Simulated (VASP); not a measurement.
A run of VASP 6.6.1:

The input INCAR:

```
ALGO = Normal
EDIFF = 1E-6
ENCUT = 1130
GGA = PE
GGA_COMPAT = False
ISIF = 2
ISMEAR = 0
ISPIN = 2
LASPH = True
LCHARG = False
LMAXMIX = 4
LORBIT = 11
LREAL = False
LWAVE = False
MAGMOM = 0 0 0 1 1
NBANDS = 42
NELM = 200
PREC = Accurate
SIGMA = 0.1
```

Contents of KPOINTS:

```
k-points
0
Gamma
  3 3 4
```

POSCAR

```
Na3OsRu
1.0
    6.1617528535      0.0000000000      0.0000000000
   -3.0808764268      5.3362345030      0.0000000000
    0.0000000000      0.0000000000      4.5383764617
Na Ru Os
3 1 1
Direct
    0.5000000000      0.0000000000      0.5000000000
    0.0000000000      0.5000000000      0.5000000000
    0.5000000000      0.5000000000      0.5000000000
    0.0000000000      0.0000000000      0.0000000000
    0.0000000000      0.0000000000      0.5000000000
```

Potentials or basis: VASP PAW PBE potentials, release 64 (Na_sv, Ru_sv, Os_sv_GW).

Run with:

```bash
$ cat potpaw_PBE.64/Na_sv/POTCAR potpaw_PBE.64/Ru_sv/POTCAR potpaw_PBE.64/Os_sv_GW/POTCAR > POTCAR
$ mpirun -np 1 vasp_std > vasp.out
```

Hardware: 1 thread of Intel(R) Xeon(R) Platinum 8488C (Sapphire Rapids) (shared host).

Task: Estimate the wall time of this run.

Result: It took 12 min on 1 thread of Intel(R) Xeon(R) Platinum 8488C (Sapphire Rapids) (shared host), peak memory 0.89 GiB. Counts: scf iterations 18, k points 9.
